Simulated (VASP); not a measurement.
# BeS (R3m) in VASP: further runs

The runs below take BeS through single point, with HSE06.

Everything below comes from runs of VASP 6.6.1. Logs are shortened: lines on timing, memory, paths and dates and some standing lists are left out, and cuts for length are marked.

## (1) The cell of the first run

The structure is trigonal, space group R3m (No. 160). The conventional cell has a = 3.408 Å, b = 3.408 Å, c = 8.463 Å, α = 90.00°, β = 90.00°, γ = 120.00°. Be (site symmetry 3m) has 4 S at 2.09 to 2.11 Å within 2.8 Å. S (site symmetry 3m) has 4 Be at 2.09 to 2.11 Å within 2.8 Å.

## (2) Single point, HSE06 (epitaxial 111 strain -1.0%)

Contents of POSCAR:

```
BeS
1.0
    0.0220824410      2.4320456090      2.4320456090
    2.4320456090      0.0220824410      2.4320456090
    2.4320456090      2.4320456090      0.0220824410
Be S
1 1
Direct
    0.0004606679      0.0004606679      0.0004606679
    0.2495393321      0.2495393321      0.2495393321
```

Contents of INCAR.step1:

```
SYSTEM = BeS
PREC = Accurate ; ENCUT = 520
EDIFF = 1E-5 ; ISMEAR = 0
SIGMA = 0.01 ; LREAL = .FALSE.
LASPH = .TRUE. ; NELM = 60
ALGO = Normal ; ISIF = 2
LWAVE = .TRUE. ; LCHARG = .FALSE.
NBANDS = 11 ; GGA = PE
```

Contents of INCAR.step2:

```
SYSTEM = BeS
PREC = Accurate ; ENCUT = 520
EDIFF = 1E-6 ; ISMEAR = 0
SIGMA = 0.01 ; LREAL = .FALSE.
LASPH = .TRUE. ; NELM = 60
ALGO = Normal ; ISIF = 2
LWAVE = .FALSE. ; LCHARG = .FALSE.
GGA = PE ; LHFCALC = .TRUE.
HFSCREEN = 0.2079 ; PRECFOCK = Normal
NBANDS = 11 ; ISTART = 1
```

Contents of KPOINTS:

```
Automatic mesh
0
G
  6 6 6
  0 0 0
```

Potentials or basis: VASP PAW PBE potentials, release 64 (Be, S).

On the command line:

```bash
> cat potpaw_PBE.64/Be/POTCAR potpaw_PBE.64/S/POTCAR > POTCAR
> cp INCAR.step1 INCAR
> mpirun -np 1 vasp_std > vasp.out
> cp INCAR.step2 INCAR
> mpirun -np 1 vasp_std > vasp.out
```

OUTCAR:

```text
SYSTEM = BeS
   PREC = Accurate
   ENCUT = 520
   EDIFF = 1E-6
   ISMEAR = 0
   LREAL = .FALSE.
   LASPH = .TRUE.
   NELM = 60
   ISIF = 2
   GGA = PE
   LHFCALC = .TRUE.
   HFSCREEN = 0.2079
   PRECFOCK = Normal
   ISTART = 1

 ion  position               nearest neighbor table
   1  0.000  0.000  0.000-   2 2.09   2 2.09   2 2.09   2 2.11
   2  0.250  0.250  0.250-   1 2.09   1 2.09   1 2.09   1 2.11

  LATTYP: Found a trigonal (rhomboedric) cell.
 ALAT       =     3.4395027726
 COS(alpha) =     0.5090587968

  Lattice vectors:

 A1 = (   0.0220824410,   2.4320456090,   2.4320456090)
 A2 = (   2.4320456090,   0.0220824410,   2.4320456090)
 A3 = (   2.4320456090,   2.4320456090,   0.0220824410)

Analysis of symmetry for initial positions (statically):
=====================================================================
 Subroutine PRICEL returns:
 Original cell was already a primitive cell.

 Routine SETGRP: Setting up the symmetry group for a
 trigonal (rhombohedral) supercell.

 Subroutine GETGRP returns: Found  6 space group operations
 (whereof  6 operations were pure point group operations)
 out of a pool of 12 trial point group operations.

The static configuration has the point symmetry C_3v.

Analysis of symmetry for dynamics (positions and initial velocities):
=====================================================================
 Subroutine PRICEL returns:
 Original cell was already a primitive cell.

 Routine SETGRP: Setting up the symmetry group for a
 trigonal (rhombohedral) supercell.

 Subroutine GETGRP returns: Found  6 space group operations
 (whereof  6 operations were pure point group operations)
 out of a pool of 12 trial point group operations.

The dynamic configuration has the point symmetry C_3v.

 Subroutine INISYM returns: Found  6 space group operations
 (whereof  6 operations are pure point group operations),
 and found     1 'primitive' translations

----------------------------------------------------------------------------------------

                                     Primitive cell

  volume of cell :      28.3785

  direct lattice vectors                    reciprocal lattice vectors
     0.022082441  2.432045609  2.432045609    -0.208409694  0.206534407  0.206534407
     2.432045609  0.022082441  2.432045609     0.206534407 -0.208409694  0.206534407
     2.432045609  2.432045609  0.022082441     0.206534407  0.206534407 -0.208409694

  length of vectors
     3.439502773  3.439502773  3.439502773     0.358814051  0.358814051  0.358814051

  position of ions in fractional coordinates (direct lattice)
     0.000460668  0.000460668  0.000460668
     0.249539332  0.249539332  0.249539332

  ion indices of the primitive-cell ions
   primitive index   ion index
                 1           1
                 2           2

----------------------------------------------------------------------------------------

 KPOINTS: Automatic mesh

Automatic generation of k-mesh.
 Grid dimensions read from file:
 generate k-points for:    6    6    6

 Generating k-lattice:

  Cartesian coordinates                     Fractional coordinates (reciprocal lattice)
    -0.034734949  0.034422401  0.034422401     0.166666667 -0.000000000 -0.000000000
     0.034422401 -0.034734949  0.034422401    -0.000000000  0.166666667 -0.000000000
     0.034422401  0.034422401 -0.034734949    -0.000000000 -0.000000000  0.166666667

  Length of vectors
     0.059802342  0.059802342  0.059802342

  Shift w.r.t. Gamma in fractional coordinates (k-lattice)
     0.000000000  0.000000000  0.000000000

 Subroutine IBZKPT returns following result:
 ===========================================

 Found     32 irreducible k-points:

 Following reciprocal coordinates:
            Coordinates               Weight
  0.000000  0.000000  0.000000      1.000000
  0.166667  0.000000 -0.000000      6.000000
  0.333333  0.000000  0.000000      6.000000
  0.500000  0.000000  0.000000      3.000000
  0.166667  0.166667  0.000000      6.000000
  0.333333  0.166667 -0.000000     12.000000
[... 16 lines left out ...]
  0.500000  0.500000  0.166667      6.000000
 -0.333333  0.500000  0.166667     12.000000
 [... further k-points ...]
   k-points           NKPTS =     32   k-points in BZ     NKDIM =    216   number of bands    NBANDS=     11
   number of dos      NEDOS =    301   number of ions     NIONS =      2
   total plane-waves  NPLWV =  21952
   dimension x,y,z NGX =    28 NGY =   28 NGZ =   28
   dimension x,y,z NGXF=    56 NGYF=   56 NGZF=   56
   ions per type =               1   1
   NGX,Y,Z   is equivalent  to a cutoff of  13.53, 13.53, 13.53 a.u.
   NGXF,Y,Z  is equivalent  to a cutoff of  27.07, 27.07, 27.07 a.u.
 SYSTEM =  BeS
   PREC   = accura    normal or accurate (medium, high low for compatibility)
   ISTART =      1    job   : 0-new  1-cont  2-samecut
   ICHARG =      0    charge: 1-file 2-atom 10-const
   ISPIN  =      1    spin polarized calculation?
   LNONCOLLINEAR =      F non collinear calculations
   LSORBIT =      F    spin-orbit coupling
   LASPH  =      T    aspherical Exc in radial PAW
   ENCUT  =  520.0 eV  38.22 Ry    6.18 a.u.   6.40  6.40  6.40*2*pi/ulx,y,z
   NELM   =     60;   NELMIN=  2; NELMDL=  0     # of ELM steps
   EDIFF  = 0.1E-05   stopping-criterion for ELM
   LREAL  =      F    real-space projection
   EDIFFG = 0.1E-04   stopping-criterion for IOM
   NSW    =      0    number of steps for IOM
   IBRION =     -1    ionic relax: 0-MD 1-quasi-New 2-CG
   NFREE  =      0    steps in history (QN), initial steepest desc. (CG)
   ISIF   =      2    stress and relaxation
   ISYM   =      3    0-nonsym 1-usesym 2-fastsym
   POTIM  = 0.5000    time-step for ionic-motion
   TEBEG  =    0.0;   TEEND  =   0.0 temperature during run
   PSTRESS=    0.0 pullay stress
   NELECT =       8.0000    total number of electrons
   NUPDOWN=      -1.0000    fix difference up-down
   EMIN   =  10.00;   EMAX   =-10.00  energy-range for DOS
   EFERMI =   0.00;   METHOD = LEGACY
   ISMEAR =     0;   SIGMA  =   0.01  broadening in eV -4-tet -1-fermi 0-gaus
   EFERMI_NEDOS =   21; number of points for ismear=-14 and -15
   IALGO  =     38    algorithm
   IMIX   =      1    mixing-type and parameters
     AMIX     =   0.40;   BMIX     =  1.00
     AMIX_MAG =   1.60;   BMIX_MAG =  1.00
  volume/ion in A,a.u.               =      14.19        95.75
  Fermi-wavevector in a.u.,A,eV,Ry     =   1.073433  2.028494 15.677426  1.152258
  Thomas-Fermi vector in A             =   2.209232
   LORBIT       =      0    0 simple, 1 ext, 2 COOP (PROOUT), +10 PAW based schemes
   GGA     = PE    functional components
   LHFCALC =     T    Hartree Fock is set to
   PRECFOCK=normal    Normal, Fast or Accurate (Low or Medium for compatibility)
   ENCUT4O =  -1.0   cutoff for four orbital integrals eV
   NKREDX  =     1    reduce k-point grid by
   NKREDY  =     1    reduce k-point grid by
   NKREDZ  =     1    reduce k-point grid by
   AEXX    =    0.2500 exact exchange contribution
   HFSCREEN=    0.2079 screening length (either q_TF or 0.3 A-1)
   HFSCREENC=   0.2079 screening length for correlation (either q_TF or 0.3 A-1)
   ENCUTFOCK=  -1.0 apply spherical cutoff to Coloumb kernel
   IVDW    =     0    specifies the selected vdW correction
   LEPSILON=     F    determine dielectric tensor
   LRPA    =     F    only Hartree local field effects (RPA)
 non-spin polarized calculation
 Gauss-broadening in eV      SIGMA  =   0.01
  energy-cutoff  :      520.00
  volume of cell :       28.38
 maximum number of plane-waves:       773
 NGX is ok and might be reduce to    28
  NGX = 20; NGY = 20; NGZ = 20

 number of electron       8.0000000 magnetization

 Free energy of the ion-electron system (eV)
  ---------------------------------------------------
  ext. energy  EPLUGINS =         0.00000000
  ---------------------------------------------------
  free energy    TOTEN  =       -11.38612056 eV

  energy without entropy =      -11.38612056  energy(sigma->0) =      -11.38612056

 E-fermi :   3.6549     XC(G=0):  -8.1044

 val. band max:        3.6092490639   @ k =   0.0000   0.0000   0.0000
 cond. band min:       7.6085743294   @ k =   0.5000   0.5000   0.0000
 fundamental gap:      3.9993252655
 Fermi energy:         3.6548654093

 k-point     1 :       0.0000    0.0000    0.0000
  band No.  band energies     occupation
      1     -11.5499      2.00000
      2       3.5020      2.00000
      3       3.6092      2.00000
      4       3.6092      2.00000
      5      10.2539      0.00000
      6      10.5009      0.00000
      7      10.5009      0.00000
      8      10.7376      0.00000
      9      17.8573      0.00000
     10      17.8573      0.00000
     11      19.8902      0.00000

 k-point     2 :       0.1667    0.0000   -0.0000
  band No.  band energies     occupation
      1     -11.2018      2.00000
      2       1.5539      2.00000
      3       3.1666      2.00000
      4       3.2459      2.00000
      5      10.2943      0.00000
      6      10.9598      0.00000
      7      11.1090      0.00000
      8      12.8334      0.00000
      9      16.7881      0.00000
     10      16.8832      0.00000
     11      19.5222      0.00000

 k-point     3 :       0.3333    0.0000    0.0000
  band No.  band energies     occupation
      1     -10.3293      2.00000
      2      -1.4295      2.00000
      3       2.6209      2.00000
      4       2.6737      2.00000
      5      10.2092      0.00000
      6      11.3967      0.00000
      7      11.5114      0.00000
      8      15.4148      0.00000
      9      17.5558      0.00000
     10      17.7816      0.00000
     11      19.2708      0.00000

 k-point     4 :       0.5000    0.0000    0.0000
  band No.  band energies     occupation
      1      -9.7341      2.00000
      2      -2.8165      2.00000
      3       2.3966      2.00000
      4       2.4378      2.00000
      5      10.1601      0.00000
      6      11.2685      0.00000
      7      11.3744      0.00000
      8      16.1243      0.00000
      9      19.9867      0.00000
     10      20.3485      0.00000
     11      20.4615      0.00000

 k-point     5 :       0.1667    0.1667    0.0000
  band No.  band energies     occupation
      1     -11.0901      2.00000
      2       1.9128      2.00000
      3       2.5237      2.00000
      4       2.6186      2.00000
      5       9.6702      0.00000
      6      11.9986      0.00000
      7      12.1662      0.00000
      8      12.2191      0.00000
      9      15.3000      0.00000
     10      18.4899      0.00000
     11      21.0376      0.00000
[... 211 lines left out ...]
 k-point    21 :      -0.3333    0.3333    0.1667
  band No.  band energies     occupation
      1      -9.2670      2.00000
      2      -1.8021      2.00000
      3      -0.1932      2.00000
      4       0.9622      2.00000
      5      10.8507      0.00000
      6      11.8493      0.00000
      7      14.4709      0.00000
      8      15.2728      0.00000
      9      16.2581      0.00000
     10      20.9577      0.00000
     11      21.7745      0.00000

 k-point    22 :      -0.1667    0.3333    0.1667
  band No.  band energies     occupation
      1      -9.6860      2.00000
      2      -1.2743      2.00000
      3       0.3081      2.00000
      4       1.4876      2.00000
      5      10.4231      0.00000
      6      11.7264      0.00000
      7      12.6850      0.00000
      8      15.3684      0.00000
      9      17.7497      0.00000
     10      19.9370      0.00000
     11      22.1656      0.00000

 k-point    23 :       0.5000    0.5000    0.1667
  band No.  band energies     occupation
      1      -9.3484      2.00000
      2      -1.5934      2.00000
      3       0.0222      2.00000
      4       1.0941      2.00000
      5       8.6880      0.00000
      6      10.8826      0.00000
      7      15.9679      0.00000
      8      16.1098      0.00000
      9      19.4120      0.00000
     10      20.4302      0.00000
     11      21.7621      0.00000

 k-point    24 :      -0.3333    0.5000    0.1667
  band No.  band energies     occupation
      1      -9.0996      2.00000
      2      -1.5279      2.00000
      3      -0.1795      2.00000
      4       0.1108      2.00000
      5       9.7604      0.00000
      6      11.4170      0.00000
      7      15.0518      0.00000
      8      15.6163      0.00000
      9      19.7487      0.00000
     10      19.8083      0.00000
     11      22.4021      0.00000

 [... further k-points ...]

------------------------ aborting loop because EDIFF is reached ----------------------------------------

  FORCE on cell =-STRESS in cart. coord.  units (eV):
  Direction    XX          YY          ZZ          XY          YZ          ZX
  --------------------------------------------------------------------------------------
  -------------------------------------------------------------------------------------
  Total        0.1011029      0.1011029      0.1011029     -0.1438902     -0.1438902     -0.1438902
  in kB        5.7080080      5.7080080      5.7080080     -8.1236684     -8.1236684     -8.1236684
  external PRESSURE =       5.7080080 kB  Pullay stress =       0.0000000 kB

 VOLUME and BASIS-vectors are now :
 -----------------------------------------------------------------------------
  energy-cutoff  :      520.00
  volume of cell :       28.38
      direct lattice vectors                 reciprocal lattice vectors
     0.022082441  2.432045609  2.432045609    -0.208409694  0.206534407  0.206534407
     2.432045609  0.022082441  2.432045609     0.206534407 -0.208409694  0.206534407
     2.432045609  2.432045609  0.022082441     0.206534407  0.206534407 -0.208409694

 POSITION                                       TOTAL-FORCE (eV/Angst)
 -----------------------------------------------------------------------------------
      0.00225      0.00225      0.00225         0.000292      0.000292      0.000292
      1.21929      1.21929      1.21929        -0.000292     -0.000292     -0.000292
 -----------------------------------------------------------------------------------
    total drift:                               -0.000017     -0.000017     -0.000016

  FREE ENERGIE OF THE ION-ELECTRON SYSTEM (eV)
  ---------------------------------------------------
  free  energy   TOTEN  =       -11.3861205643 eV

  energy  without entropy=      -11.3861205643  energy(sigma->0) =      -11.38612056
```

Wall time 11 min (1 thread of Intel Xeon Platinum 8375C at 2.90GHz (Ice Lake), shared host); peak memory 0.26 GiB.

What came out:

```yaml
Free_energy: -11.3861 eV
Pressure: 0.6 GPa
Band_gap_on_the_k_mesh: 4.00 eV (least direct gap 6.64 eV)
```

Stress tensor (GPa, compression positive):
```
 0.57 -0.81 -0.81
-0.81  0.57 -0.81
-0.81 -0.81  0.57
```

Caveat: the cell differs from its parent crystal (epitaxial 111 strain -1.0%); the PAW data sets were made with another functional, which shifts forces and pressure a little. A k mesh can miss the band edges.

[end of part 1 of 2]
